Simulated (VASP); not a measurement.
# Bi (P6_3/mmc) in VASP: further runs, part 2 of 2

VASP 6.6.1. Earlier steps stand in the parts before.

**3. Electric field gradients, PBEsol (111.86 Å³/atom)**

This run uses another cell than the first one.

Input file INCAR:

```
PREC = Accurate
ENCUT = 400
EDIFF = 1E-8
ISMEAR = -1
SIGMA = 0.08
LREAL = F
LASPH = T
NELM = 120
ALGO = Normal
ISIF = 2
LWAVE = F
LCHARG = F
GGA = PS
LEFG = T
NBANDS = 22
GGA_COMPAT = F
```

Input file KPOINTS:

```
Automatic mesh
0
Gamma
  9 9 3
```

Input file POSCAR:

```
Bi
1.0
    4.6280229066      0.0000000000      0.0000000000
   -2.3140114533      4.0079854064      0.0000000000
    0.0000000000      0.0000000000     12.0610000764
Bi
2
Direct
    0.3333333333      0.6666666667      0.2500000000
    0.6666666667      0.3333333333      0.7500000000
```

Potentials or basis: VASP PAW PBE potentials, release 64 (Bi_d).

Started as:

```
> cat potpaw_PBE.64/Bi_d/POTCAR > POTCAR
> mpirun -np 1 vasp_std > vasp.out
```

OUTCAR:

```text
PREC = Accurate
   ENCUT = 400
   EDIFF = 1E-8
   ISMEAR = -1
   LREAL = F
   LASPH = T
   NELM = 120
   ISIF = 2
   GGA = PS

 ion  position               nearest neighbor table
   1  0.333  0.667  0.250-
   2  0.667  0.333  0.750-

  LATTYP: Found a hexagonal cell.
 ALAT       =     4.6280229066
 C/A-ratio  =     2.6060804624

  Lattice vectors:

 A1 = (   4.6280229066,   0.0000000000,   0.0000000000)
 A2 = (  -2.3140114533,   4.0079854064,   0.0000000000)
 A3 = (   0.0000000000,   0.0000000000,  12.0610000764)

Analysis of symmetry for initial positions (statically):
=====================================================================
 Subroutine PRICEL returns:
 Original cell was already a primitive cell.

 Routine SETGRP: Setting up the symmetry group for a
 hexagonal supercell.

 Subroutine GETGRP returns: Found 24 space group operations
 (whereof 12 operations were pure point group operations)
 out of a pool of 24 trial point group operations.
[... 785 lines left out ...]
      direct lattice vectors                 reciprocal lattice vectors
     4.628022907  0.000000000  0.000000000     0.216074989  0.124750953  0.000000000
    -2.314011453  4.007985406  0.000000000     0.000000000  0.249501906  0.000000000
     0.000000000  0.000000000 12.061000076     0.000000000  0.000000000  0.082911864

 POSITION                                       TOTAL-FORCE (eV/Angst)
 -----------------------------------------------------------------------------------
     -0.00000      2.67199      3.01525        -0.000000      0.000000      0.000000
      2.31401      1.33600      9.04575         0.000000     -0.000000      0.000000
 -----------------------------------------------------------------------------------
    total drift:                                0.000000     -0.000000      0.000000

  FREE ENERGIE OF THE ION-ELECTRON SYSTEM (eV)
  ---------------------------------------------------
  free  energy   TOTEN  =        -3.1878899916 eV

  energy  without entropy=       -3.0187952764  energy(sigma->0) =       -3.10334263

 Electric field gradients (V/A^2)
---------------------------------------------------------------------
 ion       V_xx      V_yy      V_zz      V_xy      V_xz      V_yz
---------------------------------------------------------------------
   1     119.568   119.567  -239.135    -0.000    -0.000     0.000
   2     119.568   119.567  -239.135    -0.000     0.000    -0.000
---------------------------------------------------------------------

 Electric field gradients after diagonalization (V/A^2)
 (convention: |V_zz| > |V_xx| > |V_yy|)
----------------------------------------------------------------------
 ion       V_xx      V_yy      V_zz     asymmetry (V_yy - V_xx)/ V_zz
----------------------------------------------------------------------
   1     119.568   119.567  -239.135       0.000
   2     119.568   119.567  -239.135       0.000
----------------------------------------------------------------------

           NMR quadrupolar parameters

 Cq : quadrupolar parameter    Cq=e*Q*V_zz/h
 eta: asymmetry parameters     (V_yy - V_xx)/ V_zz
 Q  : nuclear electric quadrupole moment in mb (millibarn)
----------------------------------------------------------------------
 ion       Cq(MHz)       eta       Q (mb)
----------------------------------------------------------------------
   1      -0.578       0.000       1.000
   2      -0.578       0.000       1.000
----------------------------------------------------------------------
```

OSZICAR:

```text
N       E                     dE             d eps       ncg     rms          rms(c)
DAV:   1     0.225861619358E+03    0.22586E+03   -0.12949E+04  1296   0.957E+02
DAV:   2     0.143079811576E+02   -0.21155E+03   -0.20830E+03  1152   0.288E+02
DAV:   3    -0.261523528049E+01   -0.16923E+02   -0.16713E+02  1272   0.106E+02
DAV:   4    -0.318187136346E+01   -0.56664E+00   -0.56579E+00  1352   0.208E+01
DAV:   5    -0.319638425980E+01   -0.14513E-01   -0.14512E-01  1396   0.321E+00    0.718E-01
DAV:   6    -0.318528894213E+01    0.11095E-01   -0.33568E-02  1230   0.138E+00    0.462E-01
DAV:   7    -0.318658506029E+01   -0.12961E-02   -0.36008E-02  1230   0.118E+00    0.126E-01
DAV:   8    -0.318755211982E+01   -0.96706E-03   -0.23242E-03  1134   0.576E-01    0.452E-02
DAV:   9    -0.318781265690E+01   -0.26054E-03   -0.20626E-04  1188   0.783E-02    0.187E-02
DAV:  10    -0.318787999957E+01   -0.67343E-04   -0.61832E-05  1252   0.375E-02    0.326E-03
DAV:  11    -0.318788887191E+01   -0.88723E-05   -0.80210E-06  1188   0.181E-02    0.188E-03
DAV:  12    -0.318788983235E+01   -0.96044E-06   -0.23626E-06  1146   0.107E-02    0.574E-04
DAV:  13    -0.318789002376E+01   -0.19141E-06   -0.25578E-07   984   0.260E-03    0.285E-04
DAV:  14    -0.318788998379E+01    0.39973E-07   -0.25848E-08  1020   0.146E-03    0.105E-04
DAV:  15    -0.318788999155E+01   -0.77653E-08   -0.84226E-09   916   0.852E-04
   1 F= -.31878900E+01 E0= -.31033426E+01  d E =-.169095E+00
```

It took 91 s on 1 thread of Intel Xeon 8481C, shared host; peak memory 0.26 GiB.

What came out:

* Free energy: -3.1879 eV
* Pressure: -3.1 GPa
* Band gap on the k mesh: zero (bands 15 and 16 overlap by 1.93 eV)
* Largest electric field gradient by atom: Bi -239.1 V/Å²

Stress tensor (GPa, compression positive):
```
-4.53  0.00  0.00
 0.00 -4.53  0.00
 0.00  0.00 -0.32
```

Electric field gradients, principal values (V/Å²):
```tsv
atom	least	middle	greatest (by size)
1 Bi	119.567	119.568	-239.135
2 Bi	119.567	119.568	-239.135
```

Caveat: the cell stands under tension; without QUAD_EFG the Cq values of the log hold for a quadrupole moment of 1 mb, not for the nuclei; the PAW data sets were made with another functional, which shifts forces and pressure a little; spin-orbit coupling is left out, which moves the levels of the heavy elements.
